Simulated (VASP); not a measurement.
# Hg2O (Fm-3m) in VASP: relaxation of cell and atoms with PBE

Aim: the relaxation of cell and atoms of Hg2O with PBE.

All numbers are computed with VASP 6.6.1; they aren't measurements. Logs are shortened: lines on timing, memory, paths and dates and some standing lists are left out, and cuts for length are marked.

**1. The cell of the first run**

The structure is cubic, space group Fm-3m (No. 225). Conventional cell: a = 6.554 Å, b = 6.554 Å, c = 6.554 Å, α = 90.00°, β = 90.00°, γ = 90.00°. Within 3.7 Å of Hg (site symmetry -43m) lie 4 O at 2.84 Å and 6 Hg at 3.28 Å. Within 3.7 Å of O (site symmetry m-3m) lie 8 Hg at 2.84 Å.

The cell was generated, and may not be a known phase.

**2. Relaxation of cell and atoms, PBE**

Input file INCAR:

```
SYSTEM = Hg2O
PREC = Accurate ; ENCUT = 600
EDIFF = 1E-7 ; ISMEAR = 0
SIGMA = 0.15 ; LREAL = .False.
LASPH = .True. ; NELM = 120
ALGO = Normal ; ISIF = 3
LWAVE = .False. ; LCHARG = .False.
GGA = PE ; IBRION = 2
NSW = 36 ; EDIFFG = -0.08
GGA_COMPAT = .False. ; NELMIN = 4
```

Input file KPOINTS:

```
Automatic mesh
0
Gamma
  4 4 4
  0 0 0
```

Input file POSCAR:

```
Hg2O
1.0
    0.0000000000      3.2771115000      3.2771115000
    3.2771115000      0.0000000000      3.2771115000
    3.2771115000      3.2771115000      0.0000000000
Hg O
2 1
Direct
    0.2500000000      0.2500000000      0.2500000000
    0.7500000000      0.7500000000      0.7500000000
    0.5000000000      0.5000000000      0.5000000000
```

Potentials or basis: VASP PAW PBE potentials, release 64 (Hg, O).

Run with:

```console
$ cat potpaw_PBE.64/Hg/POTCAR potpaw_PBE.64/O/POTCAR > POTCAR
$ mpirun -np 1 vasp_std > vasp.out
```

OUTCAR:

```text
SYSTEM = Hg2O
   PREC = Accurate
   ENCUT = 600
   EDIFF = 1E-7
   ISMEAR = 0
   LREAL = .False.
   LASPH = .True.
   NELM = 120
   ISIF = 3
   GGA = PE
   IBRION = 2
   NSW = 36
   EDIFFG = -0.08
   NELMIN = 4

 ion  position               nearest neighbor table
   1  0.250  0.250  0.250-   3 2.84   3 2.84   3 2.84   3 2.84   2 3.28   2 3.28   2 3.28   2 3.28
                             2 3.28   2 3.28
   2  0.750  0.750  0.750-   3 2.84   3 2.84   3 2.84   3 2.84   1 3.28   1 3.28   1 3.28   1 3.28
                             1 3.28   1 3.28
   3  0.500  0.500  0.500-   1 2.84   1 2.84   1 2.84   1 2.84   2 2.84   2 2.84   2 2.84   2 2.84

  LATTYP: Found a face centered cubic cell.
 ALAT       =     6.5542230000

  Lattice vectors:

 A1 = (   0.0000000000,   3.2771115000,   3.2771115000)
 A2 = (   3.2771115000,   0.0000000000,   3.2771115000)
 A3 = (   3.2771115000,   3.2771115000,   0.0000000000)

Analysis of symmetry for initial positions (statically):
=====================================================================
 Subroutine PRICEL returns:
 Original cell was already a primitive cell.

 Routine SETGRP: Setting up the symmetry group for a
 face centered cubic supercell.

 Subroutine GETGRP returns: Found 48 space group operations
 (whereof 48 operations were pure point group operations)
 out of a pool of 48 trial point group operations.

The static configuration has the point symmetry O_h .

Analysis of symmetry for dynamics (positions and initial velocities):
=====================================================================
 Subroutine PRICEL returns:
 Original cell was already a primitive cell.

 Routine SETGRP: Setting up the symmetry group for a
 face centered cubic supercell.

 Subroutine GETGRP returns: Found 48 space group operations
 (whereof 48 operations were pure point group operations)
 out of a pool of 48 trial point group operations.

The dynamic configuration has the point symmetry O_h .

 Subroutine INISYM returns: Found 48 space group operations
 (whereof 48 operations are pure point group operations),
 and found     1 'primitive' translations

----------------------------------------------------------------------------------------

                                     Primitive cell

  volume of cell :      70.3888

  direct lattice vectors                    reciprocal lattice vectors
     0.000000000  3.277111500  3.277111500    -0.152573387  0.152573387  0.152573387
     3.277111500  0.000000000  3.277111500     0.152573387 -0.152573387  0.152573387
     3.277111500  3.277111500  0.000000000     0.152573387  0.152573387 -0.152573387

  length of vectors
     4.634535529  4.634535529  4.634535529     0.264264858  0.264264858  0.264264858

  position of ions in fractional coordinates (direct lattice)
     0.250000000  0.250000000  0.250000000
     0.750000000  0.750000000  0.750000000
     0.500000000  0.500000000  0.500000000

  ion indices of the primitive-cell ions
   primitive index   ion index
                 1           1
                 2           2
                 3           3

----------------------------------------------------------------------------------------

 KPOINTS: Automatic mesh

Automatic generation of k-mesh.
 Grid dimensions read from file:
 generate k-points for:    4    4    4

 Generating k-lattice:

  Cartesian coordinates                     Fractional coordinates (reciprocal lattice)
    -0.038143347  0.038143347  0.038143347     0.250000000  0.000000000  0.000000000
     0.038143347 -0.038143347  0.038143347     0.000000000  0.250000000  0.000000000
     0.038143347  0.038143347 -0.038143347     0.000000000  0.000000000  0.250000000

  Length of vectors
     0.066066214  0.066066214  0.066066214

  Shift w.r.t. Gamma in fractional coordinates (k-lattice)
     0.000000000  0.000000000  0.000000000

 Subroutine IBZKPT returns following result:
 ===========================================

 Found      8 irreducible k-points:

 Following reciprocal coordinates:
            Coordinates               Weight
  0.000000  0.000000  0.000000      1.000000
  0.250000  0.000000  0.000000      8.000000
  0.500000  0.000000  0.000000      4.000000
  0.250000  0.250000  0.000000      6.000000
  0.500000  0.250000  0.000000     24.000000
 -0.250000  0.250000  0.000000     12.000000
  0.500000  0.500000  0.000000      3.000000
 -0.250000  0.500000  0.250000      6.000000
   k-points           NKPTS =      8   k-points in BZ     NKDIM =      8   number of bands    NBANDS=     19
   number of dos      NEDOS =    301   number of ions     NIONS =      3
   total plane-waves  NPLWV =  64000
   dimension x,y,z NGX =    40 NGY =   40 NGZ =   40
   dimension x,y,z NGXF=    80 NGYF=   80 NGZF=   80
   ions per type =               2   1
   NGX,Y,Z   is equivalent  to a cutoff of  14.35, 14.35, 14.35 a.u.
   NGXF,Y,Z  is equivalent  to a cutoff of  28.70, 28.70, 28.70 a.u.
 SYSTEM =  Hg2O
   PREC   = accura    normal or accurate (medium, high low for compatibility)
   ISTART =      0    job   : 0-new  1-cont  2-samecut
   ICHARG =      2    charge: 1-file 2-atom 10-const
   ISPIN  =      1    spin polarized calculation?
   LNONCOLLINEAR =      F non collinear calculations
   LSORBIT =      F    spin-orbit coupling
   LASPH  =      T    aspherical Exc in radial PAW
   ENCUT  =  600.0 eV  44.10 Ry    6.64 a.u.   9.26  9.26  9.26*2*pi/ulx,y,z
   NELM   =    120;   NELMIN=  4; NELMDL= -5     # of ELM steps
   EDIFF  = 0.1E-06   stopping-criterion for ELM
   LREAL  =      F    real-space projection
   EDIFFG = -.8E-01   stopping-criterion for IOM
   NSW    =     36    number of steps for IOM
   IBRION =      2    ionic relax: 0-MD 1-quasi-New 2-CG
   NFREE  =      1    steps in history (QN), initial steepest desc. (CG)
   ISIF   =      3    stress and relaxation
   ISYM   =      2    0-nonsym 1-usesym 2-fastsym
   POTIM  = 0.5000    time-step for ionic-motion
   TEBEG  =    0.0;   TEEND  =   0.0 temperature during run
   PSTRESS=    0.0 pullay stress
   NELECT =      30.0000    total number of electrons
   NUPDOWN=      -1.0000    fix difference up-down
   EMIN   =  10.00;   EMAX   =-10.00  energy-range for DOS
   EFERMI =   0.00;   METHOD = LEGACY
   ISMEAR =     0;   SIGMA  =   0.15  broadening in eV -4-tet -1-fermi 0-gaus
   EFERMI_NEDOS =   21; number of points for ismear=-14 and -15
   IALGO  =     38    algorithm
   IMIX   =      4    mixing-type and parameters
     AMIX     =   0.40;   BMIX     =  1.00
     AMIX_MAG =   1.60;   BMIX_MAG =  1.00
  volume/ion in A,a.u.               =      23.46       158.34
  Fermi-wavevector in a.u.,A,eV,Ry     =   1.232009  2.328160 20.651565  1.517847
  Thomas-Fermi vector in A             =   2.366796
   LORBIT       =      0    0 simple, 1 ext, 2 COOP (PROOUT), +10 PAW based schemes
   GGA     = PE    functional components
   LHFCALC =     F    Hartree Fock is set to
   AEXX    =    0.0000 exact exchange contribution
   IVDW    =     0    specifies the selected vdW correction
   LEPSILON=     F    determine dielectric tensor
   LRPA    =     F    only Hartree local field effects (RPA)
 conjugate gradient relaxation of ions
 non-spin polarized calculation
 Gauss-broadening in eV      SIGMA  =   0.15
  energy-cutoff  :      600.00
  volume of cell :       70.39
 maximum number of plane-waves:      2397
 NGX is ok and might be reduce to    40

--------------------------------------- Ionic step        1  -------------------------------------------

 number of electron      29.9999999 magnetization

 Free energy of the ion-electron system (eV)
  ---------------------------------------------------
  ext. energy  EPLUGINS =         0.00000000
  ---------------------------------------------------
  free energy    TOTEN  =        -4.44879495 eV

  energy without entropy =       -4.41581268  energy(sigma->0) =       -4.43230381

 E-fermi :   0.8195     XC(G=0):  -9.5718

 val. band max:        0.4365734032   @ k =   0.5000   0.5000   0.0000
 cond. band min:       0.9330459763   @ k =  -0.2500   0.5000   0.2500
 fundamental gap:      0.4964725731
 Fermi energy:         0.8194542452

 k-point     1 :       0.0000    0.0000    0.0000
  band No.  band energies     occupation
      1     -15.9075      2.00000
      2      -6.1306      2.00000
      3      -6.1306      2.00000
      4      -5.9835      2.00000
      5      -5.9835      2.00000
      6      -5.9835      2.00000
[... 11 lines left out ...]
     18       5.1145      0.00000
     19       5.1145      0.00000
[... 211 lines left out ...]
 POSITION                                       TOTAL-FORCE (eV/Angst)
 -----------------------------------------------------------------------------------
      1.55249      1.55249      1.55249         0.000000      0.000000      0.000000
      4.65747      4.65747      4.65747        -0.000000     -0.000000     -0.000000
      3.10498      3.10498      3.10498         0.000000      0.000000     -0.000000
 -----------------------------------------------------------------------------------
    total drift:                               -0.000000     -0.000000      0.000000

  FREE ENERGIE OF THE ION-ELECTRON SYSTEM (eV)
  ---------------------------------------------------
  free  energy   TOTEN  =        -4.8072069927 eV

  energy  without entropy=       -4.7711895305  energy(sigma->0) =       -4.78919826

--------------------------------------- Ionic step        3  -------------------------------------------

 number of electron      30.0000000 magnetization

 Free energy of the ion-electron system (eV)
  ---------------------------------------------------
  ext. energy  EPLUGINS =         0.00000000
  ---------------------------------------------------
  free energy    TOTEN  =        -4.83581335 eV

  energy without entropy =       -4.80343630  energy(sigma->0) =       -4.81962482

 E-fermi :   2.7526     XC(G=0): -10.7003

 val. band max:        2.7224770917   @ k =   0.5000   0.5000   0.0000
 cond. band min:       2.8726820743   @ k =   0.5000   0.0000   0.0000
 fundamental gap:      0.1502049826
 Fermi energy:         2.7525605348

 k-point     1 :       0.0000    0.0000    0.0000
  band No.  band energies     occupation
      1     -15.2438      2.00000
      2      -5.3984      2.00000
      3      -5.3984      2.00000
      4      -5.3245      2.00000
      5      -5.3245      2.00000
      6      -5.3245      2.00000
[... 11 lines left out ...]
     18       6.8558      0.00000
     19       6.8558      0.00000
[... 174 lines left out ...]
 POSITION                                       TOTAL-FORCE (eV/Angst)
 -----------------------------------------------------------------------------------
      1.52790      1.52790      1.52790         0.000000     -0.000000     -0.000000
      4.58370      4.58370      4.58370        -0.000000      0.000000      0.000000
      3.05580      3.05580      3.05580         0.000000      0.000000      0.000000
 -----------------------------------------------------------------------------------
    total drift:                               -0.000000     -0.000000      0.000000

  FREE ENERGIE OF THE ION-ELECTRON SYSTEM (eV)
  ---------------------------------------------------
  free  energy   TOTEN  =        -4.8358133481 eV

  energy  without entropy=       -4.8034362985  energy(sigma->0) =       -4.81962482

 reached required accuracy - stopping structural energy minimisation
```

It took 65 s on 1 thread of Intel Xeon (Emerald Rapids), shared host; peak memory 0.24 GiB.

What came out:

```yaml
Free_energy: -4.8358 eV
Relaxed_volume: 19.02 Å³/atom
Relaxed_cell: a = 4.322 Å, b = 4.322 Å, c = 4.322 Å, α = 60.00°, β = 60.00°, γ = 60.00°
Space_group_after_relaxing_to_0.1_Å: Fm-3m (No. 225)
Energy_gained_by_relaxing: 129.0 meV/atom
Ionic_steps: 3
Pressure_after_relaxing: -0.5 GPa
Band_gap_on_the_k_mesh: zero (bands 15 and 16 overlap by 0.19 eV)
```

Step by step:
```
step  energy change (eV)  largest force (eV/Å)  pressure (GPa)  volume (Å³)
   1              0.0000                0.0000           -7.43        70.39
   2             -0.3584                0.0000           -2.63        59.87
   3             -0.3870                0.0000           -0.47        57.07
```

Final structure:
```
Hg O
1.0
     0.00000    3.05580    3.05580
     3.05580    0.00000    3.05580
     3.05580    3.05580    0.00000
Hg O
2 1
Direct
  0.25000 0.25000 0.25000
  0.75000 0.75000 0.75000
  0.50000 0.50000 0.50000
```

Levels at points of the mesh, in eV from the Fermi level:
| k point | band 13 | band 14 | band 15 | band 16 | band 17 | band 18 |
| --- | --- | --- | --- | --- | --- | --- |
| (0.00, 0.00, 0.00) | -2.31 | -2.31 | -2.31 | 3.75 | 4.10 | 4.10 |
| (0.50, 0.00, 0.00) | -3.73 | -2.58 | -2.58 | 0.12 | 5.70 | 5.70 |
| (0.50, 0.50, 0.00) | -3.69 | -3.69 | -0.13 | -0.03 | 0.28 | 4.10 |

Caveat: the k points lie up to 0.45 Å⁻¹ apart in the final cell; the volume moved by over 15 % at a fixed basis, so the end points are rough; semilocal functionals underestimate gaps, and a narrow one can read as zero; spin-orbit coupling is left out, which moves the levels of the heavy elements.

The gap in the log of VASP goes by the Fermi energy; the results here count the filled bands.